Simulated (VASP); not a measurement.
A run of VASP 6.6.1 is set up as follows.

Contents of POSCAR:

```
MnPb3O8
1.0
    4.9568000000      0.0000000000      0.0000000000
    0.0000000000      4.9568000000      0.0000000000
    0.0000000000      0.0000000000      6.7732000000
Pb Mn O
3 1 8
Direct
    0.0000000000      0.0000000000      0.0000000000
    0.5000000000      0.5000000000      0.2500000000
    0.5000000000      0.5000000000      0.7500000000
    0.0000000000      0.0000000000      0.5000000000
    0.3090000000      0.3090000000      0.0000000000
    0.3090000000      0.3090000000      0.5000000000
    0.1910000000      0.8090000000      0.2500000000
    0.1910000000      0.8090000000      0.7500000000
    0.6910000000      0.6910000000      0.0000000000
    0.6910000000      0.6910000000      0.5000000000
    0.8090000000      0.1910000000      0.2500000000
    0.8090000000      0.1910000000      0.7500000000
```

The input INCAR.step1:

```
SYSTEM = MnPb3O8
PREC = Accurate
ENCUT = 520
ISMEAR = 0
SIGMA = 0.05
LREAL = .False.
LASPH = .True.
NELM = 60
NBANDS = 64
GGA = PE
ALGO = Normal
EDIFF = 1E-4
LWAVE = .True.
LCHARG = .False.
```

The input INCAR.step2:

```
SYSTEM = MnPb3O8
PREC = Accurate
ENCUT = 520
EDIFF = 1E-6
ISMEAR = 0
SIGMA = 0.05
LREAL = .False.
LASPH = .True.
NELM = 60
ALGO = Normal
ISIF = 2
LWAVE = .False.
LCHARG = .False.
METAGGA = R2SCAN
LMIXTAU = .True.
NBANDS = 64
ISTART = 1
```

KPOINTS

```
Automatic mesh
0
Gamma
  3 3 2
  0 0 0
```

Potentials or basis: VASP PAW PBE potentials, release 64 (Pb_d, Mn_pv, O).

The run is started by

```bash
$ cat potpaw_PBE.64/Pb_d/POTCAR potpaw_PBE.64/Mn_pv/POTCAR potpaw_PBE.64/O/POTCAR > POTCAR
$ cp INCAR.step1 INCAR
$ mpirun -np 1 vasp_std > vasp.out
$ cp INCAR.step2 INCAR
$ mpirun -np 1 vasp_std > vasp.out
```

Question: Predict the band gap on the k mesh.

Answer: Zero (an odd number of electrons rules out a gap without spin polarisation).

Question: Predict the pressure.

Answer: -8.7 GPa.

Question: Predict the largest force.

Answer: 3.102 eV/Å.

Stress tensor (GPa, compression positive):
```
-8.09 -1.47  0.00
-1.47 -8.09  0.00
 0.00  0.00 -9.85
```

Caveat: the k points lie up to 0.46 Å⁻¹ apart, too coarse for converged energies and pressures of a metal; the PAW data sets were made with another functional, which shifts forces and pressure a little; spin-orbit coupling is left out, which moves the levels of the heavy elements; an odd number of electrons without spin polarisation forces a metal; a magnetic or distorted state may lie lower; the run has no spin polarisation; semilocal functionals often make such compounds metallic where correlation or magnetic order opens a gap, which also shifts bond lengths. Spin polarisation is off, so any magnetic state and its effect on volume and gap are missing.

Run time: the r2SCAN single point behind this (12 atoms in its input) took 6.5 min (wall time) on one MPI rank of AMD EPYC 7R13 (Zen 3). The host was shared with other jobs, which can slow a run.
